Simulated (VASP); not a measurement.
# Ir (Fm-3m) in VASP: single point with PBE+D3(BJ)

Aim: the single point of Ir with PBE+D3(BJ).

All numbers are computed with VASP 6.6.1; they aren't measurements. Logs are shortened: lines on timing, memory, paths and dates and some standing lists are left out, and cuts for length are marked.

## 1. The cell of the first run

Symmetry: Fm-3m, No. 225, cubic system. The conventional cell has a = 3.840 Å, b = 3.840 Å, c = 3.840 Å, α = 90.00°, β = 90.00°, γ = 90.00°. Within 3.6 Å of Ir (site symmetry m-3m) lie 12 Ir at 2.72 Å.

## 2. Single point, PBE+D3(BJ)

The input, INCAR:

```
PREC = Accurate
ENCUT = 500
EDIFF = 1E-6
ISMEAR = 0
SIGMA = 0.1
LREAL = False
LASPH = True
NELM = 120
ALGO = Normal
ISIF = 2
LWAVE = False
LCHARG = False
GGA = PE
IVDW = 12
NBANDS = 10
GGA_COMPAT = False
```

The input, KPOINTS:

```
Automatic mesh
0
Gamma
  18 18 18
```

The input, POSCAR:

```
Ir
1.0
    0.0000000000      1.9201233390      1.9201233390
    1.9201233390      0.0000000000      1.9201233390
    1.9201233390      1.9201233390      0.0000000000
Ir
1
Direct
    0.0000000000      0.0000000000      0.0000000000
```

Potentials or basis: VASP PAW PBE potentials, release 64 (Ir).

Launch:

```sh
cat potpaw_PBE.64/Ir/POTCAR > POTCAR
mpirun -np 1 vasp_std > vasp.out
```

OUTCAR:

```text
PREC = Accurate
   ENCUT = 500
   EDIFF = 1E-6
   ISMEAR = 0
   LREAL = False
   LASPH = True
   NELM = 120
   ISIF = 2
   GGA = PE
   IVDW = 12
 IVDW          = 12

 ion  position               nearest neighbor table
   1  0.000  0.000  0.000-

  LATTYP: Found a face centered cubic cell.
 ALAT       =     3.8402466780

  Lattice vectors:

 A1 = (   0.0000000000,   1.9201233390,   1.9201233390)
 A2 = (   1.9201233390,   0.0000000000,   1.9201233390)
 A3 = (   1.9201233390,   1.9201233390,   0.0000000000)

Analysis of symmetry for initial positions (statically):
=====================================================================
 Subroutine PRICEL returns:
 Original cell was already a primitive cell.

 Routine SETGRP: Setting up the symmetry group for a
 face centered cubic supercell.

 Subroutine GETGRP returns: Found 48 space group operations
 (whereof 48 operations were pure point group operations)
 out of a pool of 48 trial point group operations.

The static configuration has the point symmetry O_h .

Analysis of symmetry for dynamics (positions and initial velocities):
=====================================================================
 Subroutine PRICEL returns:
 Original cell was already a primitive cell.

 Routine SETGRP: Setting up the symmetry group for a
 face centered cubic supercell.

 Subroutine GETGRP returns: Found 48 space group operations
 (whereof 48 operations were pure point group operations)
 out of a pool of 48 trial point group operations.

The dynamic configuration has the point symmetry O_h .

 Subroutine INISYM returns: Found 48 space group operations
 (whereof 48 operations are pure point group operations),
 and found     1 'primitive' translations

----------------------------------------------------------------------------------------

                                     Primitive cell

  volume of cell :      14.1585

  direct lattice vectors                    reciprocal lattice vectors
     0.000000000  1.920123339  1.920123339    -0.260399939  0.260399939  0.260399939
     1.920123339  0.000000000  1.920123339     0.260399939 -0.260399939  0.260399939
     1.920123339  1.920123339  0.000000000     0.260399939  0.260399939 -0.260399939

  length of vectors
     2.715464467  2.715464467  2.715464467     0.451025924  0.451025924  0.451025924

  position of ions in fractional coordinates (direct lattice)
     0.000000000  0.000000000  0.000000000

  ion indices of the primitive-cell ions
   primitive index   ion index
                 1           1

----------------------------------------------------------------------------------------

 KPOINTS: Automatic mesh

Automatic generation of k-mesh.
 Grid dimensions read from file:
 generate k-points for:   18   18   18

 Generating k-lattice:

  Cartesian coordinates                     Fractional coordinates (reciprocal lattice)
    -0.014466663  0.014466663  0.014466663     0.055555556  0.000000000  0.000000000
     0.014466663 -0.014466663  0.014466663     0.000000000  0.055555556  0.000000000
     0.014466663  0.014466663 -0.014466663     0.000000000  0.000000000  0.055555556

  Length of vectors
     0.025056996  0.025056996  0.025056996

  Shift w.r.t. Gamma in fractional coordinates (k-lattice)
     0.000000000  0.000000000  0.000000000

 Subroutine IBZKPT returns following result:
 ===========================================

 Found    195 irreducible k-points:

 Following reciprocal coordinates:
            Coordinates               Weight
  0.000000  0.000000  0.000000      1.000000
  0.055556  0.000000  0.000000      8.000000
  0.111111  0.000000  0.000000      8.000000
  0.166667  0.000000  0.000000      8.000000
  0.222222  0.000000  0.000000      8.000000
  0.277778  0.000000  0.000000      8.000000
[... 16 lines left out ...]
 -0.277778  0.055556  0.000000     24.000000
 -0.222222  0.055556  0.000000     24.000000
 [... further k-points ...]
   k-points           NKPTS =    195   k-points in BZ     NKDIM =    195   number of bands    NBANDS=     10
   number of dos      NEDOS =    301   number of ions     NIONS =      1
   total plane-waves  NPLWV =   8000
   dimension x,y,z NGX =    20 NGY =   20 NGZ =   20
   dimension x,y,z NGXF=    40 NGYF=   40 NGZF=   40
   ions per type =               1
   NGX,Y,Z   is equivalent  to a cutoff of  12.24, 12.24, 12.24 a.u.
   NGXF,Y,Z  is equivalent  to a cutoff of  24.49, 24.49, 24.49 a.u.
 SYSTEM =  unknown system
   PREC   = accura    normal or accurate (medium, high low for compatibility)
   ISTART =      0    job   : 0-new  1-cont  2-samecut
   ICHARG =      2    charge: 1-file 2-atom 10-const
   ISPIN  =      1    spin polarized calculation?
   LNONCOLLINEAR =      F non collinear calculations
   LSORBIT =      F    spin-orbit coupling
   LASPH  =      T    aspherical Exc in radial PAW
   ENCUT  =  500.0 eV  36.75 Ry    6.06 a.u.   4.95  4.95  4.95*2*pi/ulx,y,z
   NELM   =    120;   NELMIN=  2; NELMDL= -5     # of ELM steps
   EDIFF  = 0.1E-05   stopping-criterion for ELM
   LREAL  =      F    real-space projection
   EDIFFG = 0.1E-04   stopping-criterion for IOM
   NSW    =      0    number of steps for IOM
   IBRION =     -1    ionic relax: 0-MD 1-quasi-New 2-CG
   NFREE  =      0    steps in history (QN), initial steepest desc. (CG)
   ISIF   =      2    stress and relaxation
   ISYM   =      2    0-nonsym 1-usesym 2-fastsym
   POTIM  = 0.5000    time-step for ionic-motion
   TEBEG  =    0.0;   TEEND  =   0.0 temperature during run
   PSTRESS=    0.0 pullay stress
   NELECT =       9.0000    total number of electrons
   NUPDOWN=      -1.0000    fix difference up-down
   EMIN   =  10.00;   EMAX   =-10.00  energy-range for DOS
   EFERMI =   0.00;   METHOD = LEGACY
   ISMEAR =     0;   SIGMA  =   0.10  broadening in eV -4-tet -1-fermi 0-gaus
   EFERMI_NEDOS =   21; number of points for ismear=-14 and -15
   IALGO  =     38    algorithm
   IMIX   =      4    mixing-type and parameters
     AMIX     =   0.40;   BMIX     =  1.00
     AMIX_MAG =   1.60;   BMIX_MAG =  1.00
  volume/ion in A,a.u.               =      14.16        95.55
  Fermi-wavevector in a.u.,A,eV,Ry     =   1.407613  2.660003 26.958227  1.981374
  Thomas-Fermi vector in A             =   2.529854
   LORBIT       =      0    0 simple, 1 ext, 2 COOP (PROOUT), +10 PAW based schemes
   GGA     = PE    functional components
   LHFCALC =     F    Hartree Fock is set to
   AEXX    =    0.0000 exact exchange contribution
   IVDW    =    12    specifies the selected vdW correction
   LEPSILON=     F    determine dielectric tensor
   LRPA    =     F    only Hartree local field effects (RPA)
 non-spin polarized calculation
 Gauss-broadening in eV      SIGMA  =   0.10
  energy-cutoff  :      500.00
  volume of cell :       14.16
 maximum number of plane-waves:       370
   NGX =  9   NGY =  9   NGZ =  9

 number of electron       9.0000000 magnetization

 Free energy of the ion-electron system (eV)
  ---------------------------------------------------
  ext. energy  EPLUGINS =         0.00000000
  ---------------------------------------------------
  free energy    TOTEN  =        -8.84331139 eV

  energy without entropy =       -8.83819632  energy(sigma->0) =       -8.84075385

 E-fermi :  10.4280     XC(G=0): -13.9834

 val. band max:       10.4234171409   @ k =   0.5000   0.2222   0.1111
 cond. band min:      10.4339453365   @ k =   0.3333   0.1111   0.0556
 fundamental gap:      0.0105281956
 Fermi energy:        10.4279795921

 k-point     1 :       0.0000    0.0000    0.0000
  band No.  band energies     occupation
      1      -0.7185      2.00000
      2       6.5119      2.00000
      3       6.5119      2.00000
      4       6.5119      2.00000
      5       9.1976      2.00000
      6       9.1976      2.00000
      7      24.7191      0.00000
      8      30.3011      0.00000
      9      30.3011      0.00000
     10      30.3011      0.00000

 k-point     2 :       0.0556    0.0000    0.0000
  band No.  band energies     occupation
      1      -0.5810      2.00000
      2       6.4381      2.00000
      3       6.5720      2.00000
      4       6.5720      2.00000
      5       9.1586      2.00000
      6       9.1586      2.00000
      7      24.9575      0.00000
      8      29.5555      0.00000
      9      30.5273      0.00000
     10      30.5273      0.00000

 k-point     3 :       0.1111    0.0000    0.0000
  band No.  band energies     occupation
      1      -0.1827      2.00000
      2       6.2484      2.00000
      3       6.7291      2.00000
      4       6.7291      2.00000
      5       9.0735      2.00000
      6       9.0735      2.00000
      7      25.6120      0.00000
      8      28.0981      0.00000
      9      31.1849      0.00000
     10      31.1849      0.00000

 k-point     4 :       0.1667    0.0000    0.0000
  band No.  band energies     occupation
      1       0.4278      2.00000
      2       6.0337      2.00000
      3       6.9053      2.00000
      4       6.9053      2.00000
      5       9.0411      2.00000
      6       9.0411      2.00000
      7      26.3051      0.00000
      8      26.7268      0.00000
      9      32.2117      0.00000
     10      32.2117      0.00000

 k-point     5 :       0.2222    0.0000    0.0000
  band No.  band energies     occupation
      1       1.1453      2.00000
      2       5.9407      2.00000
      3       6.9785      2.00000
      4       6.9785      2.00000
      5       9.2026      2.00000
      6       9.2026      2.00000
      7      24.9515      0.00000
      8      27.1729      0.00000
      9      33.4825      0.00000
     10      33.4825      0.00000

 k-point     6 :       0.2778    0.0000    0.0000
  band No.  band energies     occupation
      1       1.7848      2.00000
      2       6.1737      2.00000
      3       6.8966      2.00000
      4       6.8966      2.00000
      5       9.6110      2.00000
      6       9.6110      2.00000
      7      23.3811      0.00000
      8      26.8799      0.00000
      9      34.3150      0.00000
     10      34.3153      0.00000
[... 183 lines left out ...]
 k-point    21 :      -0.3889    0.0556    0.0000
  band No.  band energies     occupation
      1       2.4229      2.00000
      2       6.4382      2.00000
      3       6.5940      2.00000
      4       8.0822      2.00000
      5      10.6295      0.00437
      6      11.4831      0.00000
      7      19.2934      0.00000
      8      24.9729      0.00000
      9      30.2209      0.00000
     10      31.5668      0.00000

 k-point    22 :      -0.3333    0.0556    0.0000
  band No.  band energies     occupation
      1       2.3509      2.00000
      2       6.6041      2.00000
      3       6.7440      2.00000
      4       7.0296      2.00000
      5      10.0180      2.00000
      6      10.9198      0.00000
      7      21.1154      0.00000
      8      25.7301      0.00000
      9      31.1159      0.00000
     10      33.1877      0.00000

 k-point    23 :      -0.2778    0.0556    0.0000
  band No.  band energies     occupation
      1       2.0668      2.00000
      2       6.1922      2.00000
      3       6.8193      2.00000
      4       6.9263      2.00000
      5       9.3944      2.00000
      6      10.3093      1.90662
      7      22.9261      0.00000
      8      26.7227      0.00000
      9      32.1634      0.00000
     10      34.1873      0.00000

 k-point    24 :      -0.2222    0.0556    0.0000
  band No.  band energies     occupation
      1       1.4950      2.00000
      2       5.8469      2.00000
      3       6.9674      2.00000
      4       7.0593      2.00000
      5       8.9095      2.00000
      6       9.7687      2.00000
      7      24.5577      0.00000
      8      27.3467      0.00000
      9      32.4472      0.00000
     10      33.6760      0.00000

 [... further k-points ...]

------------------------ aborting loop because EDIFF is reached ----------------------------------------

 Edisp (eV)   -0.73449

 E8    (eV) :    -0.3425

  FORCE on cell =-STRESS in cart. coord.  units (eV):
  Direction    XX          YY          ZZ          XY          YZ          ZX
  --------------------------------------------------------------------------------------
  -------------------------------------------------------------------------------------
  Total       0.05842     0.05842     0.05842     0.00000     0.00000    -0.00000
  in kB       6.61038     6.61038     6.61038     0.00000     0.00000    -0.00000
  external pressure =        6.61 kB  Pullay stress =        0.00 kB

 VOLUME and BASIS-vectors are now :
 -----------------------------------------------------------------------------
  energy-cutoff  :      500.00
  volume of cell :       14.16
      direct lattice vectors                 reciprocal lattice vectors
     0.000000000  1.920123339  1.920123339    -0.260399939  0.260399939  0.260399939
     1.920123339  0.000000000  1.920123339     0.260399939 -0.260399939  0.260399939
     1.920123339  1.920123339  0.000000000     0.260399939  0.260399939 -0.260399939

 POSITION                                       TOTAL-FORCE (eV/Angst)
 -----------------------------------------------------------------------------------
      0.00000      0.00000      0.00000         0.000000      0.000000      0.000000
 -----------------------------------------------------------------------------------
    total drift:                                0.000000      0.000000      0.000000

  FREE ENERGIE OF THE ION-ELECTRON SYSTEM (eV)
  ---------------------------------------------------
  free  energy   TOTEN  =        -9.5777996278 eV

  energy  without entropy=       -9.5726845596  energy(sigma->0) =       -9.57524209
```

It took 18 s on 1 thread of Intel Xeon 8481C, shared host; peak memory 0.16 GiB.

Results:

| Item | Value |
| --- | --- |
| Free energy | -9.5778 eV |
| Pressure | 0.7 GPa |
| Band gap on the k mesh | zero (an odd number of electrons rules out a gap without spin polarisation) |
| Dispersion energy per atom | -0.734 eV |

Caveat: spin-orbit coupling is left out, which moves the levels of the heavy elements.
